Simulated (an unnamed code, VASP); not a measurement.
## One calculation of MoS2, two programs

```
Mo S
1.0
     3.01600    0.00000    0.00000
    -1.50800    2.61193    0.00000
     0.00000    0.00000   12.69600
Mo S
2 4
Direct
  0.33333 0.66667 0.25000
  0.66667 0.33333 0.75000
  0.33333 0.66667 0.62599
  0.66667 0.33333 0.12599
  0.33333 0.66667 0.87401
  0.66667 0.33333 0.37401
```

Alike in both runs: task single point; functional PBEsol; k mesh 12 × 12 × 2; no spin polarisation.

```csv
,VASP,unnamed code
version,VASP 6.6.1,unnamed code
potentials or method,"VASP PAW PBE potentials, release 64 (Mo_sv, S)","scalar-relativistic, plane waves, PAW"
plane-wave cutoff (eV),520,420
occupations,"methfessel-paxton of order 1, width 0.171 eV","cold, width 0.2 eV"
valence electrons in the cell,52,52
```

The unnamed code gave:

- gap on the k mesh at the Fermi level (eV): 1.18
- least direct gap on the mesh (eV): 2.22
- pressure (GPa): 12.3
- traceless stress, the component that is largest in VASP (GPa): -5.82
- rms of the force components (eV/Å): 0.301

**Question.** Which values does VASP return?

**Answer.** gap on the k mesh at the Fermi level (eV): 1.19; least direct gap on the mesh (eV): 2.22; pressure (GPa): 12.3; traceless stress, the component that is largest in VASP (GPa): -5.90; rms of the force components (eV/Å): 0.299.

VASP's potentials were made for PBE, not for PBEsol. Atom by atom the forces differ by 0.002 eV/Å (rms over components).

How long it took:

|  | VASP | unnamed code |
| --- | --- | --- |
| wall time | not given | 2.8 s |
| run on | 1 core | 2 threads |
| processor | AMD EPYC 9R14 (Zen 4) | AMD EPYC 7R43 (Zen 3) |
| launch command | `mpirun -np 1 vasp_std > vasp.out` | `dft run input.yaml --threads 2 --pin off --max-ram 4096MiB --backend cpu --events-out ev --progress --plain --runs-dir out` |

Each run was timed once on a shared host, so it is rough. A time includes anything else that the run computed. The unnamed code was a development build. These times show the scale of the cost.
